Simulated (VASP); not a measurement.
# MgS (Fm-3m) in VASP: a series of runs, part 2 of 2

VASP 6.6.1. Earlier steps stand in the parts before.

## (3) Single point, PBE

This run uses another cell than the first one, of 17.88 Å³/atom.

INCAR reads:

```
SYSTEM = MgS
  PREC = Accurate
  ENCUT = 600
  EDIFF = 1E-6
  ISMEAR = 0
  SIGMA = 0.02
  LREAL = .False.
  LASPH = .True.
  NELM = 120
  ALGO = Normal
  ISIF = 2
  LWAVE = .False.
  LCHARG = .True.
  GGA = PE
  LELF = .True.
  LVHAR = .True.
  NBANDS = 11
  GGA_COMPAT = .False.
```

KPOINTS reads:

```
Automatic mesh
0
Gamma
  8 8 8
  0 0 0
```

POSCAR reads:

```
MgS
1.0
    0.0000000000      2.6147705024      2.6147705024
    2.6147705024      0.0000000000      2.6147705024
    2.6147705024      2.6147705024      0.0000000000
Mg S
1 1
Direct
    0.0000000000      0.0000000000      0.0000000000
    0.5000000000      0.5000000000      0.5000000000
```

Potentials or basis: VASP PAW PBE potentials, release 64 (Mg, S).

Command:

```
$ cat potpaw_PBE.64/Mg/POTCAR potpaw_PBE.64/S/POTCAR > POTCAR
$ mpirun -np 1 vasp_std > vasp.out
```

OUTCAR:

```text
SYSTEM = MgS
   PREC = Accurate
   ENCUT = 600
   EDIFF = 1E-6
   ISMEAR = 0
   LREAL = .False.
   LASPH = .True.
   NELM = 120
   ISIF = 2
   GGA = PE

 ion  position               nearest neighbor table
   1  0.000  0.000  0.000-   2 2.61   2 2.61   2 2.61   2 2.61   2 2.61   2 2.61
   2  0.500  0.500  0.500-   1 2.61   1 2.61   1 2.61   1 2.61   1 2.61   1 2.61

  LATTYP: Found a face centered cubic cell.
 ALAT       =     5.2295410048

  Lattice vectors:

 A1 = (   0.0000000000,   2.6147705024,   2.6147705024)
 A2 = (   2.6147705024,   0.0000000000,   2.6147705024)
 A3 = (   2.6147705024,   2.6147705024,   0.0000000000)

Analysis of symmetry for initial positions (statically):
=====================================================================
 Subroutine PRICEL returns:
 Original cell was already a primitive cell.

 Routine SETGRP: Setting up the symmetry group for a
 face centered cubic supercell.

 Subroutine GETGRP returns: Found 48 space group operations
 (whereof 48 operations were pure point group operations)
 out of a pool of 48 trial point group operations.

The static configuration has the point symmetry O_h .

Analysis of symmetry for dynamics (positions and initial velocities):
=====================================================================
 Subroutine PRICEL returns:
 Original cell was already a primitive cell.

 Routine SETGRP: Setting up the symmetry group for a
 face centered cubic supercell.

 Subroutine GETGRP returns: Found 48 space group operations
 (whereof 48 operations were pure point group operations)
 out of a pool of 48 trial point group operations.

The dynamic configuration has the point symmetry O_h .

 Subroutine INISYM returns: Found 48 space group operations
 (whereof 48 operations are pure point group operations),
 and found     1 'primitive' translations

----------------------------------------------------------------------------------------

                                     Primitive cell

  volume of cell :      35.7545
[... 117 lines left out ...]
   IVDW    =     0    specifies the selected vdW correction
   LEPSILON=     F    determine dielectric tensor
   LRPA    =     F    only Hartree local field effects (RPA)
 non-spin polarized calculation
 Gauss-broadening in eV      SIGMA  =   0.02
  energy-cutoff  :      600.00
  volume of cell :       35.75
 maximum number of plane-waves:      1243
 NGX is ok and might be reduce to    30

 number of electron       7.9999999 magnetization

 Free energy of the ion-electron system (eV)
  ---------------------------------------------------
  ext. energy  EPLUGINS =         0.00000000
  ---------------------------------------------------
  free energy    TOTEN  =        -8.50328078 eV

  energy without entropy =       -8.50328078  energy(sigma->0) =       -8.50328078

 E-fermi :   3.7614     XC(G=0):  -9.6262

 val. band max:        3.5915359967   @ k =   0.0000   0.0000   0.0000
 cond. band min:       6.3340239725   @ k =   0.5000   0.5000   0.0000
 fundamental gap:      2.7424879758
 Fermi energy:         3.7613919366

 k-point     1 :       0.0000    0.0000    0.0000
  band No.  band energies     occupation
      1      -8.9901      2.00000
      2       3.5915      2.00000
      3       3.5915      2.00000
      4       3.5915      2.00000
      5       7.1838      0.00000
      6      11.5550      0.00000
      7      11.5550      0.00000
      8      11.5550      0.00000
      9      13.9236      0.00000
     10      13.9236      0.00000
     11      16.0940      0.00000
[... 309 lines left out ...]
 k-point    24 :      -0.3750    0.2500    0.1250
  band No.  band energies     occupation
      1      -7.5333      2.00000
      2      -0.6375      2.00000
      3       1.5019      2.00000
      4       2.4700      2.00000
      5       9.1244      0.00000
      6       9.6692      0.00000
      7      11.9607      0.00000
      8      12.9373      0.00000
      9      15.7911      0.00000
     10      16.7613      0.00000
     11      19.0620      0.00000

 [... further k-points ...]

------------------------ aborting loop because EDIFF is reached ----------------------------------------

  FORCE on cell =-STRESS in cart. coord.  units (eV):
  Direction    XX          YY          ZZ          XY          YZ          ZX
  --------------------------------------------------------------------------------------
  -------------------------------------------------------------------------------------
  Total       -0.0582672     -0.0582672     -0.0582672     -0.0000000      0.0000000      0.0000000
  in kB       -2.6109844     -2.6109844     -2.6109844     -0.0000000      0.0000000      0.0000000
  external PRESSURE =      -2.6109844 kB  Pullay stress =       0.0000000 kB

 VOLUME and BASIS-vectors are now :
 -----------------------------------------------------------------------------
  energy-cutoff  :      600.00
  volume of cell :       35.75
      direct lattice vectors                 reciprocal lattice vectors
     0.000000000  2.614770502  2.614770502    -0.191221371  0.191221371  0.191221371
     2.614770502  0.000000000  2.614770502     0.191221371 -0.191221371  0.191221371
     2.614770502  2.614770502  0.000000000     0.191221371  0.191221371 -0.191221371

 POSITION                                       TOTAL-FORCE (eV/Angst)
 -----------------------------------------------------------------------------------
      0.00000      0.00000      0.00000         0.000000      0.000000      0.000000
      2.61477      2.61477      2.61477         0.000000     -0.000000     -0.000000
 -----------------------------------------------------------------------------------
    total drift:                               -0.000000     -0.000000      0.000000

  FREE ENERGIE OF THE ION-ELECTRON SYSTEM (eV)
  ---------------------------------------------------
  free  energy   TOTEN  =        -8.5032807791 eV

  energy  without entropy=       -8.5032807791  energy(sigma->0) =       -8.50328078
```

OSZICAR:

```text
N       E                     dE             d eps       ncg     rms          rms(c)
DAV:   1     0.249694679430E+02    0.24969E+02   -0.39112E+03   646   0.666E+02
DAV:   2    -0.720178996137E+01   -0.32171E+02   -0.30073E+02   762   0.103E+02
DAV:   3    -0.890445564341E+01   -0.17027E+01   -0.17000E+01   790   0.257E+01
DAV:   4    -0.891516597168E+01   -0.10710E-01   -0.10709E-01   744   0.249E+00
DAV:   5    -0.891525767865E+01   -0.91707E-04   -0.91705E-04   820   0.237E-01    0.434E+00
DAV:   6    -0.854387859741E+01    0.37138E+00   -0.81257E-01   701   0.353E+00    0.339E+00
DAV:   7    -0.850359091100E+01    0.40288E-01   -0.21763E-01   772   0.201E+00    0.225E+00
DAV:   8    -0.850356755388E+01    0.23357E-04   -0.15028E-02   689   0.750E-01    0.990E-01
DAV:   9    -0.850326655627E+01    0.30100E-03   -0.80779E-04   734   0.164E-01    0.352E-01
DAV:  10    -0.850328429477E+01   -0.17738E-04   -0.23630E-04   754   0.708E-02    0.458E-02
DAV:  11    -0.850328090752E+01    0.33873E-05   -0.21337E-05   771   0.202E-02    0.208E-02
DAV:  12    -0.850328077909E+01    0.12842E-06   -0.73177E-07   468   0.531E-03
   1 F= -.85032808E+01 E0= -.85032808E+01  d E =-.313074E-35
```

stdout:

```text
POSCAR found type information on POSCAR MgS
 POSCAR found :  2 types and       2 ions
 scaLAPACK will be used
 LDA part: xc-table for (Slater+PW92), standard interpolation
 POSCAR, INCAR and KPOINTS ok, starting setup
 FFT: planning ... GRIDC
 FFT: planning ... GRID_SOFT
 FFT: planning ... GRID
 WAVECAR not read
 entering main loop
```

Wall time 18 s (1 thread of Intel Xeon 8481C, shared host); peak memory 0.17 GiB.

What came out:

* Free energy: -8.5033 eV
* Pressure: -0.3 GPa
* Band gap on the k mesh: 2.74 eV (least direct gap 3.59 eV)
